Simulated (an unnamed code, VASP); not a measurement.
**Ga in VASP and in the unnamed code**

```
Ga
1.0
     2.77986    0.00000   -0.01543
     0.00000    3.29703    0.00000
    -1.36629    0.00000    3.98346
Ga
2
Direct
  0.86521 0.25000 0.23108
  0.13479 0.75000 0.76892
```

Change from the starting cell: volume scaled by 1.015, atoms relaxed by PAW.

Alike in both runs: functional PBEsol; k mesh 14 × 12 × 10; occupations fermi-dirac, width 0.08 eV; no spin polarisation.

The unnamed code relaxed the structure, and its values are those at the end. VASP's run is a single point on that final structure, the one shown.

|  | VASP | unnamed code |
| --- | --- | --- |
| version | VASP 6.6.1 | unnamed code |
| potentials or method | VASP PAW PBE potentials, release 64 (Ga_d) | PAW with the unnamed code's default frozen-core files, scalar-relativistic |
| plane-wave cutoff (eV) | 500 | 420 |
| valence electrons in the cell | 26 | 26 |

```tsv
	VASP	unnamed code	unnamed code less VASP
pressure (GPa)	-0.9	-0.9	+0.07
```

VASP's potentials were made for PBE, not for PBEsol. With one functional, cell and mesh, what is left measures potentials, basis and numerics. The unnamed code's warnings: stress scf threshold loose.

Time and hardware:

- unnamed code: 27 s of wall time on 1 thread of an Intel Xeon Platinum 8488C (Sapphire Rapids), started by `dft run input.yaml --threads 1 --pin off --max-ram 3072MiB --backend cpu --events-out ev --progress --plain --runs-dir out`.

Each run was timed once on a host shared with other jobs, which can slow it. The unnamed code's time covers its whole relaxation, of 3 steps. The unnamed code was a development build. These times show the scale of the cost.
